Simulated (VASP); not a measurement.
# GaN (Cm) in VASP: further runs

Runs on GaN. Level: PBE. Tasks: single point.

Everything below comes from runs of VASP 6.6.1. Logs are shortened: lines on timing, memory, paths and dates and some standing lists are left out, and cuts for length are marked.

## (1) The cell of the first run

The structure is monoclinic, space group Cm (No. 8). Conventional cell: a = 5.520 Å, b = 3.187 Å, c = 3.187 Å, α = 90.00°, β = 125.26°, γ = 90.00°. Ga (site symmetry m) has 4 N at 1.72 to 2.20 Å within 2.3 Å. Within 2.3 Å of N (site symmetry m) lie 4 Ga at 1.72 to 2.20 Å.

## (2) Single point, PBE (all N atoms moved -0.300 Å, as atom 2 along Cartesian [1 1 0])

Contents of INCAR:

```
SYSTEM = GaN
PREC     = Accurate       ! precision mode
ENCUT    = 520            ! plane-wave cutoff, eV
EDIFF    = 1E-7           ! SCF threshold, eV
ISMEAR   = 0              ! smearing method
SIGMA    = 0.05           ! smearing width, eV
LREAL    = .False.        ! projectors in reciprocal space
LASPH    = .True.         ! aspherical terms in the spheres
NELM     = 60             ! most SCF steps
ALGO     = Normal         ! electronic algorithm
ISIF     = 2              ! what is computed and relaxed
LWAVE    = .False.        ! write WAVECAR
LCHARG   = .True.         ! write CHGCAR
GGA      = PE             ! functional
LELF     = .True.         ! ELF
LVHAR    = .True.       
NBANDS   = 16             ! bands
```

Contents of KPOINTS:

```
regular mesh
0
Gamma
  10 10 10
  0 0 0
```

Contents of POSCAR:

```
GaN
1.0
    0.0000000000      2.2535006075      2.2535006075
    2.2535006075      0.0000000000      2.2535006075
    2.2535006075      2.2535006075      0.0000000000
Ga N
1 1
Direct
    0.0000000000      0.0000000000      0.0000000000
    0.7500000000      0.7500000000      0.6558655526
```

Potentials or basis: VASP PAW PBE potentials, release 64 (Ga_d, N).

The run is started by

```bash
> cat potpaw_PBE.64/Ga_d/POTCAR potpaw_PBE.64/N/POTCAR > POTCAR
> mpirun -np 1 vasp_std > vasp.out
```

OUTCAR:

```text
SYSTEM = GaN
   PREC = Accurate
   ENCUT = 520
   EDIFF = 1E-7
   ISMEAR = 0
   LREAL = .False.
   LASPH = .True.
   NELM = 60
   ISIF = 2
   GGA = PE

 ion  position               nearest neighbor table
   1  0.000  0.000  0.000-   2 1.72   2 1.97   2 1.97   2 2.20
   2  0.750  0.750  0.656-   1 1.72   1 1.97   1 1.97   1 2.20

  LATTYP: Found a face centered cubic cell.
 ALAT       =     4.5070012150

  Lattice vectors:

 A1 = (   0.0000000000,   2.2535006075,   2.2535006075)
 A2 = (   2.2535006075,   0.0000000000,   2.2535006075)
 A3 = (   2.2535006075,   2.2535006075,   0.0000000000)

Analysis of symmetry for initial positions (statically):
=====================================================================
 Subroutine PRICEL returns:
 Original cell was already a primitive cell.

 Routine SETGRP: Setting up the symmetry group for a
 face centered cubic supercell.

 Subroutine GETGRP returns: Found  2 space group operations
 (whereof  2 operations were pure point group operations)
 out of a pool of 48 trial point group operations.

The static configuration has the point symmetry C_1h.

Analysis of symmetry for dynamics (positions and initial velocities):
=====================================================================
 Subroutine PRICEL returns:
 Original cell was already a primitive cell.

 Routine SETGRP: Setting up the symmetry group for a
 face centered cubic supercell.

 Subroutine GETGRP returns: Found  2 space group operations
 (whereof  2 operations were pure point group operations)
 out of a pool of 48 trial point group operations.

The dynamic configuration has the point symmetry C_1h.

 Subroutine INISYM returns: Found  2 space group operations
 (whereof  2 operations are pure point group operations),
 and found     1 'primitive' translations

----------------------------------------------------------------------------------------

                                     Primitive cell

  volume of cell :      22.8877

  direct lattice vectors                    reciprocal lattice vectors
     0.000000000  2.253500607  2.253500607    -0.221877020  0.221877020  0.221877020
     2.253500607  0.000000000  2.253500607     0.221877020 -0.221877020  0.221877020
     2.253500607  2.253500607  0.000000000     0.221877020  0.221877020 -0.221877020

  length of vectors
     3.186931122  3.186931122  3.186931122     0.384302272  0.384302272  0.384302272

  position of ions in fractional coordinates (direct lattice)
     0.000000000  0.000000000  0.000000000
     0.750000000  0.750000000  0.655865553

  ion indices of the primitive-cell ions
   primitive index   ion index
                 1           1
                 2           2

----------------------------------------------------------------------------------------

 KPOINTS: regular mesh

Automatic generation of k-mesh.
 Grid dimensions read from file:
 generate k-points for:   10   10   10

 Generating k-lattice:

  Cartesian coordinates                     Fractional coordinates (reciprocal lattice)
    -0.022187702  0.022187702  0.022187702     0.100000000  0.000000000  0.000000000
     0.022187702 -0.022187702  0.022187702     0.000000000  0.100000000  0.000000000
     0.022187702  0.022187702 -0.022187702     0.000000000  0.000000000  0.100000000

  Length of vectors
     0.038430227  0.038430227  0.038430227

  Shift w.r.t. Gamma in fractional coordinates (k-lattice)
     0.000000000  0.000000000  0.000000000

 Subroutine IBZKPT returns following result:
 ===========================================

 Found    282 irreducible k-points:

 Following reciprocal coordinates:
            Coordinates               Weight
  0.000000  0.000000  0.000000      1.000000
  0.100000  0.000000  0.000000      4.000000
  0.000000  0.000000  0.100000      2.000000
  0.100000  0.100000  0.100000      2.000000
  0.200000  0.000000  0.000000      4.000000
  0.000000  0.000000  0.200000      2.000000
[... 16 lines left out ...]
  0.200000  0.100000  0.200000      4.000000
  0.100000 -0.100000 -0.100000      4.000000
 [... further k-points ...]
   k-points           NKPTS =    282   k-points in BZ     NKDIM =    282   number of bands    NBANDS=     16
   number of dos      NEDOS =    301   number of ions     NIONS =      2
   total plane-waves  NPLWV =  13824
   dimension x,y,z NGX =    24 NGY =   24 NGZ =   24
   dimension x,y,z NGXF=    48 NGYF=   48 NGZF=   48
   ions per type =               1   1
   NGX,Y,Z   is equivalent  to a cutoff of  12.52, 12.52, 12.52 a.u.
   NGXF,Y,Z  is equivalent  to a cutoff of  25.04, 25.04, 25.04 a.u.
 SYSTEM =  GaN
   PREC   = accura    normal or accurate (medium, high low for compatibility)
   ISTART =      0    job   : 0-new  1-cont  2-samecut
   ICHARG =      2    charge: 1-file 2-atom 10-const
   ISPIN  =      1    spin polarized calculation?
   LNONCOLLINEAR =      F non collinear calculations
   LSORBIT =      F    spin-orbit coupling
   LASPH  =      T    aspherical Exc in radial PAW
   ENCUT  =  520.0 eV  38.22 Ry    6.18 a.u.   5.93  5.93  5.93*2*pi/ulx,y,z
   NELM   =     60;   NELMIN=  2; NELMDL= -5     # of ELM steps
   EDIFF  = 0.1E-06   stopping-criterion for ELM
   LREAL  =      F    real-space projection
   EDIFFG = 0.1E-05   stopping-criterion for IOM
   NSW    =      0    number of steps for IOM
   IBRION =     -1    ionic relax: 0-MD 1-quasi-New 2-CG
   NFREE  =      0    steps in history (QN), initial steepest desc. (CG)
   ISIF   =      2    stress and relaxation
   ISYM   =      2    0-nonsym 1-usesym 2-fastsym
   POTIM  = 0.5000    time-step for ionic-motion
   TEBEG  =    0.0;   TEEND  =   0.0 temperature during run
   PSTRESS=    0.0 pullay stress
   NELECT =      18.0000    total number of electrons
   NUPDOWN=      -1.0000    fix difference up-down
   EMIN   =  10.00;   EMAX   =-10.00  energy-range for DOS
   EFERMI =   0.00;   METHOD = LEGACY
   ISMEAR =     0;   SIGMA  =   0.05  broadening in eV -4-tet -1-fermi 0-gaus
   EFERMI_NEDOS =   21; number of points for ismear=-14 and -15
   IALGO  =     38    algorithm
   IMIX   =      4    mixing-type and parameters
     AMIX     =   0.40;   BMIX     =  1.00
     AMIX_MAG =   1.60;   BMIX_MAG =  1.00
  volume/ion in A,a.u.               =      11.44        77.23
  Fermi-wavevector in a.u.,A,eV,Ry     =   1.511117  2.855596 31.068543  2.283473
  Thomas-Fermi vector in A             =   2.621216
   LORBIT       =      0    0 simple, 1 ext, 2 COOP (PROOUT), +10 PAW based schemes
   GGA     = PE    functional components
   LHFCALC =     F    Hartree Fock is set to
   AEXX    =    0.0000 exact exchange contribution
   IVDW    =     0    specifies the selected vdW correction
   LEPSILON=     F    determine dielectric tensor
   LRPA    =     F    only Hartree local field effects (RPA)
 non-spin polarized calculation
 Gauss-broadening in eV      SIGMA  =   0.05
  energy-cutoff  :      520.00
  volume of cell :       22.89
 maximum number of plane-waves:       636
   NGX = 11   NGY = 11   NGZ = 11

 number of electron      18.0000003 magnetization

 Free energy of the ion-electron system (eV)
  ---------------------------------------------------
  ext. energy  EPLUGINS =         0.00000000
  ---------------------------------------------------
  free energy    TOTEN  =       -11.55163779 eV

  energy without entropy =      -11.55163779  energy(sigma->0) =      -11.55163779

 E-fermi :   5.8904     XC(G=0): -11.6640

 val. band max:        5.6005601632   @ k =   0.0000   0.0000   0.0000
 cond. band min:       7.0298678569   @ k =   0.0000   0.0000   0.0000
 fundamental gap:      1.4293076938
 Fermi energy:         5.8904432900

 k-point     1 :       0.0000    0.0000    0.0000
  band No.  band energies     occupation
      1     -10.9808      2.00000
      2      -8.3364      2.00000
      3      -8.2932      2.00000
      4      -8.1182      2.00000
      5      -8.0172      2.00000
      6      -7.9975      2.00000
[... 8 lines left out ...]
     15      23.4433      0.00000
     16      24.1625      0.00000

 k-point     2 :       0.1000    0.0000    0.0000
  band No.  band energies     occupation
      1     -10.8778      2.00000
      2      -8.3397      2.00000
      3      -8.2730      2.00000
      4      -8.0642      2.00000
      5      -8.0170      2.00000
      6      -7.9990      2.00000
[... 8 lines left out ...]
     15      22.7997      0.00000
     16      23.0336      0.00000

 k-point     3 :       0.0000    0.0000    0.1000
  band No.  band energies     occupation
      1     -10.8624      2.00000
      2      -8.3242      2.00000
      3      -8.2702      2.00000
      4      -8.0822      2.00000
      5      -8.0184      2.00000
      6      -7.9994      2.00000
[... 8 lines left out ...]
     15      22.6076      0.00000
     16      22.9461      0.00000

 k-point     4 :       0.1000    0.1000    0.1000
  band No.  band energies     occupation
      1     -10.8936      2.00000
      2      -8.3349      2.00000
      3      -8.2861      2.00000
      4      -8.0554      2.00000
      5      -8.0172      2.00000
      6      -7.9960      2.00000
[... 8 lines left out ...]
     15      23.0053      0.00000
     16      23.1473      0.00000
[... 324 lines left out ...]
 k-point    22 :       0.1000    0.1000   -0.1000
  band No.  band energies     occupation
      1     -10.5802      2.00000
      2      -8.3108      2.00000
      3      -8.2088      2.00000
      4      -8.0360      2.00000
      5      -7.9991      2.00000
      6      -7.9446      2.00000
[... 8 lines left out ...]
     15      23.3883      0.00000
     16      23.7734      0.00000

 k-point    23 :       0.2000    0.1000    0.2000
  band No.  band energies     occupation
      1     -10.6728      2.00000
      2      -8.3146      2.00000
      3      -8.2541      2.00000
      4      -8.0510      2.00000
      5      -7.9866      2.00000
      6      -7.8702      2.00000
[... 8 lines left out ...]
     15      23.5071      0.00000
     16      24.4106      0.00000

 k-point    24 :       0.1000   -0.1000   -0.1000
  band No.  band energies     occupation
      1     -10.6309      2.00000
      2      -8.3140      2.00000
      3      -8.2261      2.00000
      4      -8.0449      2.00000
      5      -7.9922      2.00000
      6      -7.9041      2.00000
[... 8 lines left out ...]
     15      23.4503      0.00000
     16      23.8688      0.00000

 [... further k-points ...]
[... 5 lines left out ...]
  --------------------------------------------------------------------------------------
  -------------------------------------------------------------------------------------
  Total        1.6587401      1.6587401      2.7981549      1.5870270     -2.2009023     -2.2008984
  in kB      116.1143486    116.1143486    195.8751318    111.0943201   -154.0665328   -154.0662581
  external PRESSURE =     142.7012763 kB  Pullay stress =       0.0000000 kB

 VOLUME and BASIS-vectors are now :
 -----------------------------------------------------------------------------
  energy-cutoff  :      520.00
  volume of cell :       22.89
      direct lattice vectors                 reciprocal lattice vectors
     0.000000000  2.253500607  2.253500607    -0.221877020  0.221877020  0.221877020
     2.253500607  0.000000000  2.253500607     0.221877020 -0.221877020  0.221877020
     2.253500607  2.253500607  0.000000000     0.221877020  0.221877020 -0.221877020

 POSITION                                       TOTAL-FORCE (eV/Angst)
 -----------------------------------------------------------------------------------
      0.00000      0.00000      0.00000        -2.977271     -2.977271      2.542453
      3.16812      3.16812      3.38025         2.977271      2.977271     -2.542453
 -----------------------------------------------------------------------------------
    total drift:                               -0.000050     -0.000050     -0.000126

  FREE ENERGIE OF THE ION-ELECTRON SYSTEM (eV)
  ---------------------------------------------------
  free  energy   TOTEN  =       -11.5516377899 eV

  energy  without entropy=      -11.5516377899  energy(sigma->0) =      -11.55163779
```

Wall time 53 s (1 thread of AMD EPYC 9R45 (Zen 5), shared host); peak memory 0.19 GiB.

Results:

| Quantity | Value |
| --- | --- |
| Free energy | -11.5516 eV |
| Pressure | 14.3 GPa |
| Largest force | 4.919 eV/Å |
| Band gap on the k mesh | 1.43 eV, direct |

Forces in eV/Å, atoms in the order of the input:
```
Ga  -2.977 -2.977  2.542
N    2.977  2.977 -2.542
```

Caveat: the cell differs from its parent crystal (all N atoms moved -0.300 Å, as atom 2 along Cartesian [1 1 0]); forces of over 1 eV/Å act on the atoms, so gaps and moduli don't describe the material at rest.

## (3) Single point, PBE (all N atoms moved +0.225 Å, as atom 2 along Cartesian [1 1 0])

Contents of INCAR:

```
SYSTEM = GaN
PREC = Accurate
ENCUT = 520
EDIFF = 1E-6
ISMEAR = 0
SIGMA = 0.05
LREAL = .False.
LASPH = .True.
NELM = 80
ALGO = Normal
ISIF = 2
LWAVE = .False.
LCHARG = .True.
GGA = PE
LELF = .True.
LVHAR = .True.
NBANDS = 16
```

Contents of KPOINTS:

```
Automatic mesh
0
Gamma
  10 10 10
  0 0 0
```

POSCAR, as its differences from that of step 2:

```diff
@@ -9,2 +9,2 @@
     0.0000000000      0.0000000000      0.0000000000
-    0.7500000000      0.7500000000      0.6558655526
+    0.7500000000      0.7500000000      0.8206008355
```

Potentials or basis: VASP PAW PBE potentials, release 64 (Ga_d, N).

The run is started by

```bash
> cat potpaw_PBE.64/Ga_d/POTCAR potpaw_PBE.64/N/POTCAR > POTCAR
> mpirun -np 1 vasp_std > vasp.out
```

It took 52 s on 1 thread of AMD EPYC 9R45 (Zen 5), shared host; peak memory 0.19 GiB.

Results (log left out):

| Item | Value |
| --- | --- |
| Free energy | -11.8203 eV |
| Pressure | 10.1 GPa |
| Largest force | 3.295 eV/Å |
| Band gap on the k mesh | 1.44 eV, direct |

Forces on the atoms (eV/Å):
```
Ga   2.110  2.110  1.397
N   -2.110 -2.110 -1.397
```

Stress tensor (GPa, compression positive):
```
 8.80  6.40 10.63
 6.40  8.80 10.63
10.63 10.63 12.82
```

Levels at points of the mesh, in eV from the valence-band top:
```tsv
k point	band 7	band 8	band 9	band 10	band 11	band 12
(0.00, 0.00, 0.00)	-0.83	-0.23	0.00	1.44	9.93	9.96
(0.50, 0.00, 0.00)	-7.31	-1.82	-0.65	4.26	8.29	9.13
(0.00, 0.00, 0.50)	-6.77	-1.64	-0.88	4.06	8.27	9.15
(0.50, 0.50, 0.50)	-7.90	-1.60	-0.93	4.63	8.40	9.79
(0.50, 0.50, 0.00)	-6.54	-3.03	-2.70	2.90	6.12	11.28
(0.00, 0.50, 0.50)	-6.42	-3.15	-2.74	2.95	6.28	11.26
```

Caveat: the cell differs from its parent crystal (all N atoms moved +0.225 Å, as atom 2 along Cartesian [1 1 0]); forces of over 1 eV/Å act on the atoms, so gaps and moduli don't describe the material at rest.

## (4) Single point, PBE (all N atoms moved -0.150 Å, as atom 2 along Cartesian [1 1 0])

Contents of INCAR:

```
SYSTEM = GaN
PREC     = Accurate       ! precision mode
ENCUT    = 520            ! plane-wave cutoff, eV
EDIFF    = 1E-7           ! SCF threshold, eV
ISMEAR   = 0              ! smearing method
SIGMA    = 0.05           ! smearing width, eV
LREAL    = .False.        ! projectors in reciprocal space
LASPH    = .True.         ! aspherical terms in the spheres
NELM     = 60             ! most SCF steps
ALGO     = Normal         ! electronic algorithm
ISIF     = 2              ! what is computed and relaxed
LWAVE    = .False.        ! write WAVECAR
LCHARG   = .False.        ! write CHGCAR
GGA      = PE             ! functional
NBANDS   = 16             ! bands
```

Contents of KPOINTS:

```
regular mesh
0
Gamma
  10 10 10
  0 0 0
```

POSCAR, as its differences from that of step 3:

```diff
@@ -9,2 +9,2 @@
     0.0000000000      0.0000000000      0.0000000000
-    0.7500000000      0.7500000000      0.8206008355
+    0.7500000000      0.7500000000      0.7029327763
```

The run is started by

```bash
> cat potpaw_PBE.64/Ga_d/POTCAR potpaw_PBE.64/N/POTCAR > POTCAR
> mpirun -np 1 vasp_std > vasp.out
```

Wall time 53 s (1 thread of AMD EPYC 9R45 (Zen 5), shared host); peak memory 0.19 GiB.

The run converged. Its results:

* Free energy: -12.0029 eV
* Pressure: 7.3 GPa
* Largest force: 2.001 eV/Å
* Band gap on the k mesh: 1.50 eV, direct

Forces on the atoms (eV/Å):
```
Ga  -1.347 -1.347  0.611
N    1.347  1.347 -0.611
```

Stress tensor (GPa, compression positive):
```
 6.72  2.90 -6.64
 2.90  6.72 -6.64
-6.64 -6.64  8.36
```

Levels at points of the mesh, in eV from the valence-band top:
| k point | band 5 | band 6 | band 7 | band 8 | band 9 | band 10 | band 11 | band 12 | band 13 | band 14 |
| --- | --- | --- | --- | --- | --- | --- | --- | --- | --- | --- |
| (0.00, 0.00, 0.00) | -13.40 | -13.39 | -0.57 | -0.20 | 0.00 | 1.50 | 9.97 | 10.03 | 10.44 | 17.29 |
| (0.50, 0.00, 0.00) | -13.35 | -12.10 | -7.26 | -1.60 | -0.78 | 4.37 | 8.44 | 9.43 | 10.98 | 15.29 |
| (0.00, 0.00, 0.50) | -13.33 | -12.09 | -7.66 | -1.43 | -0.97 | 4.60 | 8.51 | 9.91 | 10.79 | 15.26 |
| (0.50, 0.50, 0.50) | -13.36 | -12.13 | -6.88 | -1.45 | -0.95 | 4.22 | 8.40 | 9.50 | 10.45 | 15.38 |
| (0.50, 0.50, 0.00) | -13.31 | -11.71 | -6.42 | -2.95 | -2.79 | 3.05 | 6.31 | 11.41 | 13.70 | 13.97 |
| (0.00, 0.50, 0.50) | -13.31 | -11.68 | -6.36 | -3.05 | -2.77 | 3.07 | 6.39 | 11.41 | 13.54 | 14.04 |

Caveat: the cell differs from its parent crystal (all N atoms moved -0.150 Å, as atom 2 along Cartesian [1 1 0]); forces of over 1 eV/Å act on the atoms, so gaps and moduli don't describe the material at rest.

## (5) Single point, PBE (all N atoms moved +0.188 Å, as atom 2 along Cartesian [1 1 0])

Contents of INCAR:

```
SYSTEM = GaN
PREC     = Accurate       ! precision mode
ENCUT    = 520            ! plane-wave cutoff, eV
EDIFF    = 1E-7           ! SCF threshold, eV
ISMEAR   = 0              ! smearing method
SIGMA    = 0.05           ! smearing width, eV
LREAL    = .FALSE.        ! projectors in reciprocal space
LASPH    = .TRUE.         ! aspherical terms in the spheres
NELM     = 60             ! most SCF steps
ALGO     = Normal         ! electronic algorithm
ISIF     = 2              ! what is computed and relaxed
LWAVE    = .FALSE.        ! write WAVECAR
LCHARG   = .FALSE.        ! write CHGCAR
GGA      = PE             ! functional
NBANDS   = 16             ! bands
```

Contents of KPOINTS:

```
regular mesh
0
G
  10 10 10
  0 0 0
```

POSCAR, as its differences from that of step 4:

```diff
@@ -9,2 +9,2 @@
     0.0000000000      0.0000000000      0.0000000000
-    0.7500000000      0.7500000000      0.7029327763
+    0.7500000000      0.7500000000      0.8088340296
```

The run is started by

```bash
> cat potpaw_PBE.64/Ga_d/POTCAR potpaw_PBE.64/N/POTCAR > POTCAR
> mpirun -np 1 vasp_std > vasp.out
```

Run time: 50 s. Hardware: 1 thread of AMD EPYC 9R45 (Zen 5), shared host; peak memory 0.19 GiB.

Results (log left out):

```yaml
Free_energy: -11.9217 eV
Pressure: 8.5 GPa
Largest_force: 2.612 eV/Å
Band_gap_on_the_k_mesh: 1.47 eV, direct
```

Forces on the atoms (eV/Å):
```
Ga   1.718  1.718  0.961
N   -1.718 -1.718 -0.961
```

Stress tensor (GPa, compression positive):
```
 7.65  4.49  8.55
 4.49  7.65  8.55
 8.55  8.55 10.31
```

Levels at points of the mesh, in eV from the valence-band top:
```csv
k point,band 6,band 7,band 8,band 9,band 10,band 11,band 12,band 13
"(0.00, 0.00, 0.00)",-13.45,-0.71,-0.22,0.00,1.47,9.95,9.98,10.53
"(0.50, 0.00, 0.00)",-12.13,-7.29,-1.72,-0.72,4.31,8.37,9.26,11.16
"(0.00, 0.00, 0.50)",-12.16,-6.82,-1.55,-0.92,4.13,8.33,9.32,10.50
"(0.50, 0.50, 0.50)",-12.12,-7.79,-1.52,-0.95,4.61,8.45,9.84,10.91
"(0.50, 0.50, 0.00)",-11.76,-6.48,-2.99,-2.76,2.97,6.21,11.34,13.64
"(0.00, 0.50, 0.50)",-11.71,-6.39,-3.11,-2.76,3.01,6.33,11.33,13.48
```

Caveat: the cell differs from its parent crystal (all N atoms moved +0.188 Å, as atom 2 along Cartesian [1 1 0]); forces of over 1 eV/Å act on the atoms, so gaps and moduli don't describe the material at rest.
